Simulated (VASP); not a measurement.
A run of VASP 6.6.1:

File INCAR:

```
SYSTEM = H4C
PREC = Accurate
ENCUT = 520
EDIFF = 1E-6
ISMEAR = -1
SIGMA = 0.02
LREAL = Auto
LASPH = .True.
NELM = 120
ALGO = Normal
ISIF = 2
LWAVE = .False.
LCHARG = .False.
GGA = PE
IVDW = 12
NBANDS = 58
GGA_COMPAT = .False.
```

The input KPOINTS:

```
Automatic mesh
0
Gamma
  1 1 1
  0 0 0
```

POSCAR

```
H4C
1.0
    7.3876590000      0.0000000000      0.0000000000
    0.0000000000      7.3876590000      0.0000000000
    0.0000000000      0.0000000000      7.3876590000
C H
8 32
Direct
    0.0594234249      0.8744041922      0.6091645540
    0.7075313032      0.3118714602      0.8465875320
    0.8624653628      0.4426977477      0.3483376804
    0.2966568977      0.4282412060      0.5410915691
    0.6065520891      0.7993195138      0.1690251269
    0.1974103028      0.6051307999      0.0706854499
    0.5203678188      0.8390208590      0.6640127813
    0.1258856155      0.1160719519      1.0694456796
    0.1525110999      0.9564464196      0.6998834137
   -0.0337996109      0.9570826158      0.5283270384
   -0.0157424700      0.7836176521      0.7011964142
    0.1498444907      0.7911978612      0.5201377053
    0.6428423402      0.3246089187      0.9890819270
    0.6985298049      0.1708524987      0.8157387882
    0.8462355937      0.3573121066      0.8701132524
    0.6264366019      0.4105495394      0.7605521587
    0.8791688950      0.4393678701      0.4949335101
    0.8750809966      0.5936792697      0.3048597668
    0.7328031789      0.3969051631      0.2829583769
    0.9602771324      0.3733117622      0.2729145999
    0.2461808267      0.3149035439      0.4588733725
    0.4177507381      0.3786179086      0.6103692658
    0.2062493680      0.4715160784      0.6483379918
    0.3305377251      0.5565091729      0.4617836313
    0.5686781158      0.7568432706      0.3090830262
    0.5758522422      0.6934266999      0.0705771612
    0.7472055762      0.8391291477      0.1509409138
    0.5331323495      0.9201561686      0.1498850989
    0.0584623627      0.5967384255      0.0140775312
    0.1880027218      0.6997886611      0.1923071977
    0.2967922585      0.6787129725     -0.0058069816
    0.2476697963      0.4756039768      0.1291207404
    0.5227637063      0.9397158153      0.7695401209
    0.6577185005      0.7733843698      0.6606964398
    0.5096337013      0.8943428493      0.5314944829
    0.4134191900      0.7399637693      0.6870105943
    0.0481614000      0.1334252163      1.1938152532
    0.2618826884      0.1667510642      1.1056547142
    0.0783333394      0.1758473151      0.9497866645
    0.1228535318     -0.0324324661      1.0457710623
```

Potentials or basis: VASP PAW PBE potentials, release 64 (C, H).

Run with:

```bash
$ cat potpaw_PBE.64/C/POTCAR potpaw_PBE.64/H/POTCAR > POTCAR
$ mpirun -np 1 vasp_gam > vasp.out
```

Hardware: 1 thread of Intel(R) Xeon(R) Processor (Emerald Rapids), on a shared host.

Q: How long does it take, and how much memory?

A: Run time: 73 s on 1 thread of Intel(R) Xeon(R) Processor (Emerald Rapids), with other jobs on the host, peak memory 0.37 GiB. Counts: scf iterations 16, k points 1.
